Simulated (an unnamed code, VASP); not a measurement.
# Ru: VASP beside the unnamed code

```
CELL_PARAMETERS angstrom
2.67431 0.00000 0.00000
-1.33715 2.31602 0.00000
0.00000 0.00000 4.22605
ATOMIC_POSITIONS crystal
Ru 0.33333 0.66667 0.25000
Ru 0.66667 0.33333 0.75000
```

Alike in both runs: functional LDA; k mesh 15 × 15 × 8; occupations gaussian, width 0.1 eV; no spin polarisation.

The unnamed code relaxed the structure, and its values are those at the end. VASP's run is a single point on that final structure, the one shown.

|  | VASP | unnamed code |
| --- | --- | --- |
| version | VASP 6.6.1 | unnamed code |
| potentials or method | VASP PAW LDA potentials, release 64 (Ru_pv), cutoff 520 eV | scalar-relativistic, plane waves, PAW |
| valence electrons in the cell | 28 | 32 |

```csv
,VASP,unnamed code,unnamed code less VASP
gap on the k mesh at the Fermi level (eV),none,none,-
pressure (GPa),0.9,0.0,-0.92
```

LDA's correlation is that of Perdew and Zunger in VASP and of Perdew and Wang (1992) in the unnamed code. A gap of «none» marks a metal or a gap that the smearing closes. VASP's potentials hold 28 valence electrons a cell and the unnamed code's 32, so a difference there can come from the potentials and not from the codes.

Cost of the runs:

|  | VASP | unnamed code |
| --- | --- | --- |
| wall time | not given | 27 s |
| run on | 1 core | 3 threads |
| processor | Intel Xeon 6975P-C (Granite Rapids) | Intel Xeon at 2.6 GHz (Ice Lake) |
| launch command | `mpirun -np 1 vasp_std > vasp.out` | `dft run input.yaml --threads 3 --pin off --max-ram 6144MiB --backend cpu --events-out ev --progress --plain --runs-dir out` |

Each run was timed once on a shared host, so it is rough. The unnamed code's time covers its whole relaxation, of 4 steps. The unnamed code was a development build.
